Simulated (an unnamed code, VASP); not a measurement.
One calculation of Hf, two programs

```xyz
2
Lattice="3.1184 0.0000 0.0000 -1.5592 2.7006 0.0000 0.0000 0.0000 4.9475" Properties=species:S:1:pos:R:3 pbc="T T T"
Hf    0.0000    1.8004    1.2369
Hf    1.5592    0.9002    3.7107
```

Alike in both runs: task single point; functional LDA; k mesh 3 × 3 × 2; occupations fermi-dirac, width 0.1 eV; no spin polarisation.

```csv
,VASP,unnamed code
version,VASP 6.6.1,unnamed code
potentials or method,"VASP PAW LDA potentials, release 64 (Hf_pv), cutoff 520 eV","plane waves (420 eV) with PAW, scalar-relativistic"
valence electrons in the cell,20,52
```

The unnamed code gave:

* pressure (GPa): -0.6
* traceless stress, the component that is largest in VASP (GPa): 1.67

**Question.** Which values does VASP return?

**Answer.** Pressure (GPa): -0.5; traceless stress, the component that is largest in VASP (GPa): 1.85.

LDA's correlation is that of Perdew and Zunger in VASP and of Perdew and Wang (1992) in the unnamed code. VASP's potentials hold 20 valence electrons a cell and the unnamed code's 52, so a difference there can come from the potentials and not from the codes.

The k mesh is coarse, so the values compare programs but aren't converged. Spin-orbit coupling is off throughout.

Cost of the runs:

- unnamed code: 0.4 s of wall time on 2 threads of an Arm Neoverse V2, started by `dft run input.yaml --threads 2 --pin off --max-ram 5120MiB --backend cpu --events-out ev --progress --plain --runs-dir out`.

Each time is that of a single run on a host shared with other jobs, which can slow it. A time includes anything else that the run computed. The unnamed code was a development build. These times show the scale of the cost.
